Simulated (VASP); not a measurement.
Runs of VASP 6.6.1 on Ga. The structure is that of space group P6_3/mmc (No. 194), or close to it. The cells are those of the table. This isn't the form of Ga at room conditions, which is orthorhombic.

```tsv
task	cell	k mesh	cutoff (eV)	gap on the mesh (eV)	pressure (GPa)
relaxation of cell and atoms	relaxed from a = 3.026, b = 3.026, c = 9.883 Å, angles 90.0, 90.0, 120.0°, 4 atoms	12 × 12 × 4	600	none	0.0
single point	a = 2.939, b = 2.939, c = 9.180 Å, angles 90.0, 90.0, 120.0°, 4 atoms	16 × 16 × 5	520	none	(a)
single point	a = 3.052, b = 3.052, c = 9.533 Å, angles 90.0, 90.0, 120.0°, 4 atoms	14 × 14 × 4	520	none	-5.3
single point	a = 3.015, b = 3.015, c = 9.418 Å, angles 90.0, 90.0, 120.0°, 4 atoms	14 × 14 × 4	520	none	-3.9
```

Alike in all rows: level LDA; potentials or basis VASP PAW LDA potentials, release 64 (Ga_d); no spin polarisation; smearing fermi-dirac 0.1 eV.

**Question.** Estimate the missing entries.

**Answer.** (a) 0.1.

Caveats: the cell stands under tension (at least some runs).

A k mesh can miss the band edges, and the runs leave out spin-orbit coupling on Ga.

A gap of «none» marks levels without a gap at the run's occupations.

Wall time of the runs with 4 atoms in the input: LDA single point (3 runs), 60 to 86 s each; LDA cell relaxation, 10 min. They ran on one MPI rank of Intel Xeon 6975P-C (Granite Rapids). Launch command: `mpirun -np 1 vasp_std > vasp.out`. The times give a sense of scale, and aren't a controlled comparison. The hosts were shared with other jobs.
